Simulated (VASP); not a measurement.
Set up this calculation in VASP 6.6.1, as the native input.

```yaml
Task: single point
Functional: BLYP
Potentials_or_basis: VASP PAW PBE potentials, release 64 (Rb_sv)
Cutoff: 520 eV
k_mesh: 6 × 6 × 9
Occupations: fermi-dirac, width 0.1 eV
Spin: no spin polarisation
Dipole_correction: no
Further_INCAR_settings: ALGO = Normal; EDIFF = 1e-07; NBANDS = 20
```

The structure of Rb lies in POSCAR:

```
Rb
1.0
    8.4335123370      0.0000000000      0.0000000000
   -4.2167561685      7.3036359269      0.0000000000
    0.0000000000      0.0000000000      5.0677135432
Rb
3
Direct
    1.0000000000      0.0000000000      1.0000000000
    0.3333333333      0.6666666667      0.5000000000
    0.6666666667      0.3333333333      0.5000000000
```

This isn't the form of Rb at room conditions, which is bcc.

One way to write it, as run:

INCAR

```
PREC = Accurate
ENCUT = 520
EDIFF = 1E-7
ISMEAR = -1
SIGMA = 0.1
LREAL = False
LASPH = True
NELM = 100
ALGO = Normal
ISIF = 2
LWAVE = False
LCHARG = False
GGA = B5
ALDAX = 1.0
AGGAX = 1.0
AGGAC = 1.0
ALDAC = 0.0
NBANDS = 20
```

KPOINTS

```
Automatic mesh
0
Gamma
  6 6 9
```

Potentials or basis: VASP PAW PBE potentials, release 64 (Rb_sv).

Run with:

```bash
$ cat potpaw_PBE.64/Rb_sv/POTCAR > POTCAR
$ mpirun -np 1 vasp_std > vasp.out
```

Results of the run:

```yaml
Pressure: -0.1 GPa
Band_gap_on_the_k_mesh: zero (an odd number of electrons rules out a gap without spin polarisation)
```

Caveat: the PAW data sets were made with another functional, which shifts forces and pressure a little.

Wall time 2.3 min on 1 thread of AMD EPYC 9R45 96-Core Processor (Zen 5) (shared host), peak memory 0.48 GiB.
